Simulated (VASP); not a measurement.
Al12Cl, 13 atoms in the cell. The cell holds a slab with vacuum, 13 atoms: a = 5.631 Å, b = 5.631 Å, c = 21.150 Å, α = 90.00°, β = 90.00°, γ = 90.00°. 

* Program: VASP 6.6.1
* Task: single point
* Functional: PBE
* Dispersion: D3(BJ)
* Potentials or basis: VASP PAW PBE potentials, release 64 (Al, Cl)
* Cutoff: 520 eV
* k mesh: 5 × 5 × 1
* Occupations: gaussian, width 0.1 eV
* Spin: no spin polarisation
* Dipole correction: yes
* Further INCAR settings: ALGO = Normal; EDIFF = 1e-06; NBANDS = 34

Potentials or basis: VASP PAW PBE potentials, release 64 (Al, Cl).

Command:

```bash
$ cat potpaw_PBE.64/Al/POTCAR potpaw_PBE.64/Cl/POTCAR > POTCAR
$ mpirun -np 1 vasp_std > vasp.out
```

Hardware: 1 thread of Intel(R) Xeon(R) 6975P-C (Granite Rapids), on a shared host.

Problem. Estimate the wall time of this run.

Solution. It took 5.1 min on 1 thread of Intel(R) Xeon(R) 6975P-C (Granite Rapids), with other jobs on the host, peak memory 0.71 GiB. Counts: scf iterations 25, k points 13.
